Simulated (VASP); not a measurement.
# Ge (Fd-3m) in VASP: single point with PBE

Aim: the single point of Ge with PBE.

All numbers are computed with VASP 6.6.1; they aren't measurements. Logs are shortened: lines on timing, memory, paths and dates and some standing lists are left out, and cuts for length are marked.

**1. The cell of the first run**

The structure is cubic, space group Fd-3m (No. 227). Conventional cell: a = 5.654 Å, b = 5.654 Å, c = 5.654 Å, α = 90.00°, β = 90.00°, γ = 90.00°. Within 3.2 Å of Ge (site symmetry -43m) lie 4 Ge at 2.45 Å.

**2. Single point, PBE**

File INCAR:

```
SYSTEM = Ge
PREC = Accurate ; ENCUT = 500
EDIFF = 1E-6 ; ISMEAR = 0
SIGMA = 0.02 ; LREAL = .FALSE.
LASPH = .TRUE. ; NELM = 120
ALGO = Normal ; ISIF = 2
LWAVE = .FALSE. ; LCHARG = .TRUE.
GGA = PE ; LELF = .TRUE.
LVHAR = .TRUE. ; NBANDS = 21
GGA_COMPAT = .FALSE.
```

File KPOINTS:

```
regular mesh
0
G
  12 12 12
  0 0 0
```

File POSCAR:

```
Ge
1.0
    0.0000000000      2.8267660112      2.8267660112
    2.8267660112      0.0000000000      2.8267660112
    2.8267660112      2.8267660112      0.0000000000
Ge
2
Direct
    0.0000000000      0.0000000000      0.0000000000
    0.2500000000      0.2500000000      0.2500000000
```

Potentials or basis: VASP PAW PBE potentials, release 64 (Ge_d).

On the command line:

```sh
cat potpaw_PBE.64/Ge_d/POTCAR > POTCAR
mpirun -np 1 vasp_std > vasp.out
```

OUTCAR:

```text
SYSTEM = Ge
   PREC = Accurate
   ENCUT = 500
   EDIFF = 1E-6
   ISMEAR = 0
   LREAL = .FALSE.
   LASPH = .TRUE.
   NELM = 120
   ISIF = 2
   GGA = PE

 ion  position               nearest neighbor table
   1  0.000  0.000  0.000-   2 2.45   2 2.45   2 2.45   2 2.45
   2  0.250  0.250  0.250-   1 2.45   1 2.45   1 2.45   1 2.45

  LATTYP: Found a face centered cubic cell.
 ALAT       =     5.6535320224

  Lattice vectors:

 A1 = (   0.0000000000,   2.8267660112,   2.8267660112)
 A2 = (   2.8267660112,   0.0000000000,   2.8267660112)
 A3 = (   2.8267660112,   2.8267660112,   0.0000000000)

Analysis of symmetry for initial positions (statically):
=====================================================================
 Subroutine PRICEL returns:
 Original cell was already a primitive cell.

 Routine SETGRP: Setting up the symmetry group for a
 face centered cubic supercell.

 Subroutine GETGRP returns: Found 48 space group operations
 (whereof 24 operations were pure point group operations)
 out of a pool of 48 trial point group operations.

The static configuration has the point symmetry T_d .
 The point group associated with its full space group is O_h .

Analysis of symmetry for dynamics (positions and initial velocities):
=====================================================================
 Subroutine PRICEL returns:
 Original cell was already a primitive cell.

 Routine SETGRP: Setting up the symmetry group for a
 face centered cubic supercell.

 Subroutine GETGRP returns: Found 48 space group operations
 (whereof 24 operations were pure point group operations)
 out of a pool of 48 trial point group operations.

The dynamic configuration has the point symmetry T_d .
 The point group associated with its full space group is O_h .

 Subroutine INISYM returns: Found 48 space group operations
 (whereof 24 operations are pure point group operations),
 and found     1 'primitive' translations

----------------------------------------------------------------------------------------

                                     Primitive cell

  volume of cell :      45.1751

  direct lattice vectors                    reciprocal lattice vectors
     0.000000000  2.826766011  2.826766011    -0.176880576  0.176880576  0.176880576
     2.826766011  0.000000000  2.826766011     0.176880576 -0.176880576  0.176880576
     2.826766011  2.826766011  0.000000000     0.176880576  0.176880576 -0.176880576

  length of vectors
     3.997650831  3.997650831  3.997650831     0.306366144  0.306366144  0.306366144

  position of ions in fractional coordinates (direct lattice)
     0.000000000  0.000000000  0.000000000
     0.250000000  0.250000000  0.250000000

  ion indices of the primitive-cell ions
   primitive index   ion index
                 1           1
                 2           2

----------------------------------------------------------------------------------------

 KPOINTS: regular mesh

Automatic generation of k-mesh.
 Grid dimensions read from file:
 generate k-points for:   12   12   12

 Generating k-lattice:

  Cartesian coordinates                     Fractional coordinates (reciprocal lattice)
    -0.014740048  0.014740048  0.014740048     0.083333333  0.000000000  0.000000000
     0.014740048 -0.014740048  0.014740048     0.000000000  0.083333333  0.000000000
     0.014740048  0.014740048 -0.014740048     0.000000000  0.000000000  0.083333333

  Length of vectors
     0.025530512  0.025530512  0.025530512

  Shift w.r.t. Gamma in fractional coordinates (k-lattice)
     0.000000000  0.000000000  0.000000000

 Subroutine IBZKPT returns following result:
 ===========================================

 Found     72 irreducible k-points:

 Following reciprocal coordinates:
            Coordinates               Weight
  0.000000  0.000000  0.000000      1.000000
  0.083333  0.000000  0.000000      8.000000
  0.166667  0.000000  0.000000      8.000000
  0.250000  0.000000  0.000000      8.000000
  0.333333  0.000000  0.000000      8.000000
  0.416667  0.000000  0.000000      8.000000
[... 16 lines left out ...]
  0.500000  0.166667  0.000000     24.000000
 -0.416667  0.166667  0.000000     24.000000
 [... further k-points ...]
   k-points           NKPTS =     72   k-points in BZ     NKDIM =     72   number of bands    NBANDS=     21
   number of dos      NEDOS =    301   number of ions     NIONS =      2
   total plane-waves  NPLWV =  27000
   dimension x,y,z NGX =    30 NGY =   30 NGZ =   30
   dimension x,y,z NGXF=    60 NGYF=   60 NGZF=   60
   ions per type =               2
   NGX,Y,Z   is equivalent  to a cutoff of  12.48, 12.48, 12.48 a.u.
   NGXF,Y,Z  is equivalent  to a cutoff of  24.95, 24.95, 24.95 a.u.
 SYSTEM =  Ge
   PREC   = accura    normal or accurate (medium, high low for compatibility)
   ISTART =      0    job   : 0-new  1-cont  2-samecut
   ICHARG =      2    charge: 1-file 2-atom 10-const
   ISPIN  =      1    spin polarized calculation?
   LNONCOLLINEAR =      F non collinear calculations
   LSORBIT =      F    spin-orbit coupling
   LASPH  =      T    aspherical Exc in radial PAW
   ENCUT  =  500.0 eV  36.75 Ry    6.06 a.u.   7.29  7.29  7.29*2*pi/ulx,y,z
   NELM   =    120;   NELMIN=  2; NELMDL= -5     # of ELM steps
   EDIFF  = 0.1E-05   stopping-criterion for ELM
   LREAL  =      F    real-space projection
   EDIFFG = 0.1E-04   stopping-criterion for IOM
   NSW    =      0    number of steps for IOM
   IBRION =     -1    ionic relax: 0-MD 1-quasi-New 2-CG
   NFREE  =      0    steps in history (QN), initial steepest desc. (CG)
   ISIF   =      2    stress and relaxation
   ISYM   =      2    0-nonsym 1-usesym 2-fastsym
   POTIM  = 0.5000    time-step for ionic-motion
   TEBEG  =    0.0;   TEEND  =   0.0 temperature during run
   PSTRESS=    0.0 pullay stress
   NELECT =      28.0000    total number of electrons
   NUPDOWN=      -1.0000    fix difference up-down
   EMIN   =  10.00;   EMAX   =-10.00  energy-range for DOS
   EFERMI =   0.00;   METHOD = LEGACY
   ISMEAR =     0;   SIGMA  =   0.02  broadening in eV -4-tet -1-fermi 0-gaus
   EFERMI_NEDOS =   21; number of points for ismear=-14 and -15
   IALGO  =     38    algorithm
   IMIX   =      4    mixing-type and parameters
     AMIX     =   0.40;   BMIX     =  1.00
     AMIX_MAG =   1.60;   BMIX_MAG =  1.00
  volume/ion in A,a.u.               =      22.59       152.43
  Fermi-wavevector in a.u.,A,eV,Ry     =   1.395814  2.637707 26.508198  1.948298
  Thomas-Fermi vector in A             =   2.519229
   LORBIT       =      0    0 simple, 1 ext, 2 COOP (PROOUT), +10 PAW based schemes
   GGA     = PE    functional components
   LHFCALC =     F    Hartree Fock is set to
   AEXX    =    0.0000 exact exchange contribution
   IVDW    =     0    specifies the selected vdW correction
   LEPSILON=     F    determine dielectric tensor
   LRPA    =     F    only Hartree local field effects (RPA)
 non-spin polarized calculation
 Gauss-broadening in eV      SIGMA  =   0.02
  energy-cutoff  :      500.00
  volume of cell :       45.18
 maximum number of plane-waves:      1167
 NGX is ok and might be reduce to    30

 number of electron      28.0000024 magnetization

 Free energy of the ion-electron system (eV)
  ---------------------------------------------------
  ext. energy  EPLUGINS =         0.00000000
  ---------------------------------------------------
  free energy    TOTEN  =        -9.00615212 eV

  energy without entropy =       -9.00614884  energy(sigma->0) =       -9.00615048

 E-fermi :   5.0450     XC(G=0):  -9.9356

 val. band max:        5.0140395908   @ k =   0.0000   0.0000   0.0000
 cond. band min:       5.0692677662   @ k =   0.0000   0.0000   0.0000
 fundamental gap:      0.0552281754
 Fermi energy:         5.0449847029

 k-point     1 :       0.0000    0.0000    0.0000
  band No.  band energies     occupation
      1     -19.8048      2.00000
      2     -19.8048      2.00000
      3     -19.8048      2.00000
      4     -19.7684      2.00000
      5     -19.7684      2.00000
      6     -19.5566      2.00000
[... 13 lines left out ...]
     20      14.5033      0.00000
     21      14.5033      0.00000

 k-point     2 :       0.0833    0.0000    0.0000
  band No.  band energies     occupation
      1     -19.8091      2.00000
      2     -19.8091      2.00000
      3     -19.8036      2.00000
      4     -19.7626      2.00000
      5     -19.7626      2.00000
      6     -19.5634      2.00000
[... 13 lines left out ...]
     20      13.9326      0.00000
     21      13.9326      0.00000

 k-point     3 :       0.1667    0.0000    0.0000
  band No.  band energies     occupation
      1     -19.8168      2.00000
      2     -19.8168      2.00000
      3     -19.8005      2.00000
      4     -19.7509      2.00000
      5     -19.7509      2.00000
      6     -19.5736      2.00000
[... 13 lines left out ...]
     20      13.3711      0.00000
     21      13.3711      0.00000

 k-point     4 :       0.2500    0.0000    0.0000
  band No.  band energies     occupation
      1     -19.8231      2.00000
      2     -19.8231      2.00000
      3     -19.7961      2.00000
      4     -19.7397      2.00000
      5     -19.7397      2.00000
      6     -19.5823      2.00000
[... 13 lines left out ...]
     20      13.3517      0.00000
     21      13.3517      0.00000

 k-point     5 :       0.3333    0.0000    0.0000
  band No.  band energies     occupation
      1     -19.8270      2.00000
      2     -19.8270      2.00000
      3     -19.7917      2.00000
      4     -19.7317      2.00000
      5     -19.7317      2.00000
      6     -19.5879      2.00000
[... 13 lines left out ...]
     20      13.9969      0.00000
     21      13.9969      0.00000
[... 382 lines left out ...]
     20      14.7536      0.00000
     21      15.3081      0.00000

 k-point    22 :       0.4167    0.1667    0.0000
  band No.  band energies     occupation
      1     -19.8421      2.00000
      2     -19.8293      2.00000
      3     -19.7813      2.00000
      4     -19.7217      2.00000
      5     -19.7008      2.00000
      6     -19.6350      2.00000
[... 13 lines left out ...]
     20      15.2395      0.00000
     21      16.1932      0.00000

 k-point    23 :       0.5000    0.1667    0.0000
  band No.  band energies     occupation
      1     -19.8461      2.00000
      2     -19.8329      2.00000
      3     -19.7705      2.00000
      4     -19.7128      2.00000
      5     -19.7044      2.00000
      6     -19.6280      2.00000
[... 13 lines left out ...]
     20      16.0578      0.00000
     21      16.2697      0.00000

 k-point    24 :      -0.4167    0.1667    0.0000
  band No.  band energies     occupation
      1     -19.8463      2.00000
      2     -19.8354      2.00000
      3     -19.7647      2.00000
      4     -19.7137      2.00000
      5     -19.7064      2.00000
      6     -19.6144      2.00000
[... 13 lines left out ...]
     20      14.7038      0.00000
     21      15.3672      0.00000

 [... further k-points ...]

------------------------ aborting loop because EDIFF is reached ----------------------------------------

  FORCE on cell =-STRESS in cart. coord.  units (eV):
  Direction    XX          YY          ZZ          XY          YZ          ZX
  --------------------------------------------------------------------------------------
  -------------------------------------------------------------------------------------
  Total        1.0224411      1.0224411      1.0224411      0.0000000      0.0000000      0.0000000
  in kB       36.2617939     36.2617939     36.2617939      0.0000000      0.0000000      0.0000000
  external PRESSURE =      36.2617939 kB  Pullay stress =       0.0000000 kB

 VOLUME and BASIS-vectors are now :
 -----------------------------------------------------------------------------
  energy-cutoff  :      500.00
  volume of cell :       45.18
      direct lattice vectors                 reciprocal lattice vectors
     0.000000000  2.826766011  2.826766011    -0.176880576  0.176880576  0.176880576
     2.826766011  0.000000000  2.826766011     0.176880576 -0.176880576  0.176880576
     2.826766011  2.826766011  0.000000000     0.176880576  0.176880576 -0.176880576

 POSITION                                       TOTAL-FORCE (eV/Angst)
 -----------------------------------------------------------------------------------
      0.00000      0.00000      0.00000        -0.000000     -0.000000     -0.000000
      1.41338      1.41338      1.41338         0.000000      0.000000      0.000000
 -----------------------------------------------------------------------------------
    total drift:                                0.000000      0.000000      0.000000

  FREE ENERGIE OF THE ION-ELECTRON SYSTEM (eV)
  ---------------------------------------------------
  free  energy   TOTEN  =        -9.0061521229 eV

  energy  without entropy=       -9.0061488401  energy(sigma->0) =       -9.00615048
```

Run time: 72 s. Hardware: 1 thread of Intel Xeon (Emerald Rapids), shared host; peak memory 0.19 GiB.

Results:

| Property | Result |
| --- | --- |
| Free energy | -9.0062 eV |
| Pressure | 3.6 GPa |
| Band gap on the k mesh | 0.06 eV |

Caveat: the cell stands under pressure.
